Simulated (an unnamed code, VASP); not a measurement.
## Ti in VASP and in the unnamed code

```xyz
1
Lattice="0.0000 2.1315 2.1315 2.1315 0.0000 2.1315 2.1315 2.1315 0.0000" Properties=species:S:1:pos:R:3 pbc="T T T"
Ti    0.0000    0.0000    0.0000
```

Change from the starting cell: strain +0.050 along x and y, +0.050 along z, atoms carried along.

Alike in both runs: task single point; functional r2SCAN; k mesh 20 × 20 × 20; occupations gaussian, width 0.15 eV; no spin polarisation.

```csv
,VASP,unnamed code
version,VASP 6.6.1,unnamed code
potentials or method,"VASP PAW PBE potentials, release 64 (Ti_sv)","scalar-relativistic, plane waves, PAW"
plane-wave cutoff (eV),520,500
valence electrons in the cell,12,12
```

VASP gave:

```
gap on the k mesh at the Fermi level (eV) : none
pressure (GPa)                            : -9.8
```

Question: What did the unnamed code give for the same quantities?

Answer: gap on the k mesh at the Fermi level (eV): none; pressure (GPa): -10.1.

VASP's potentials were made for PBE, not for r2SCAN. A gap of «none» marks a metal or a gap that the smearing closes. With one functional, cell and mesh, what is left measures potentials, basis and numerics.

How long it took:

|  | VASP | unnamed code |
| --- | --- | --- |
| wall time | not given | 6.8 s |
| run on | 1 core | 1 thread |
| processor | Intel Xeon Platinum 8375C (Ice Lake) | Arm Neoverse V1 |
| launch command | `mpirun -np 1 vasp_std > vasp.out` | `dft run input.yaml --threads 1 --pin off --max-ram 2560MiB --backend cpu --events-out ev --progress --plain --runs-dir out` |

Each run was timed once on a shared host, so it is rough. A time includes anything else that the run computed. The unnamed code was a development build. These times show the scale of the cost.
